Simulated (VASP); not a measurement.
Set up this calculation in VASP 6.6.1, as the native input.

- Task: single point
- Functional: PBE
- Potentials or basis: VASP PAW PBE potentials, release 64 (Ir, Rh_pv)
- Cutoff: 520 eV
- k mesh: 6 × 6 × 1
- Occupations: gaussian, width 0.1 eV
- Spin: no spin polarisation
- Dipole correction: no
- Further INCAR settings: ALGO = Normal; EDIFF = 1e-06; NBANDS = 74

The structure of Ir2Rh3 lies in POSCAR:

```
Ir2Rh3
1.0
    2.7178109600      0.0000000000      0.0000000000
   -1.3589054800      2.3536933300      0.0000000000
    0.0000000000      0.0000000000     21.6116800700
Ir Rh
4 6
Direct
    0.3333333300      0.6666666700      0.0000000000
    0.6666666700      0.3333333300      0.3000000000
    0.6666666700      0.3333333300      0.5000000000
    0.6666666700      0.3333333300      0.7000000000
    0.3333333300      0.6666666700      0.8000000000
    0.3333333300      0.6666666700      0.2000000000
    0.3333333300      0.6666666700      0.4000000000
    0.3333333300      0.6666666700      0.6000000000
    0.6666666700      0.3333333300      0.9000000000
    0.6666666700      0.3333333300      0.1000000000
```

One way to write it, as run:

INCAR

```
SYSTEM = Ir2Rh3
  ALGO = Normal
  EDIFF = 1E-6
  ENCUT = 520
  GGA = PE
  ISIF = 2
  ISMEAR = 0
  LASPH = .TRUE.
  LCHARG = .TRUE.
  LELF = .TRUE.
  LREAL = .FALSE.
  LVHAR = .TRUE.
  LWAVE = .FALSE.
  NBANDS = 74
  NELM = 100
  PREC = Accurate
  SIGMA = 0.1
```

KPOINTS

```
k-points
0
G
  6 6 1
  0 0 0
```

Potentials or basis: VASP PAW PBE potentials, release 64 (Ir, Rh_pv).

The run is started by

```sh
$ cat potpaw_PBE.64/Ir/POTCAR potpaw_PBE.64/Rh_pv/POTCAR > POTCAR
$ mpirun -np 1 vasp_std > vasp.out
```

It gave:

| Property | Result |
| --- | --- |
| Pressure | 11.0 GPa |
| Largest force | 0.186 eV/Å |
| Band gap on the k mesh | zero (bands 63 and 64 overlap by 2.13 eV) |

Caveat: the k points lie up to 0.44 Å⁻¹ apart, too coarse for converged energies and pressures of a metal; spin-orbit coupling is left out, which moves the levels of the heavy elements.

It took 89 s on 1 thread of Intel(R) Xeon(R) 6975P-C (Granite Rapids) (shared host), peak memory 0.27 GiB.
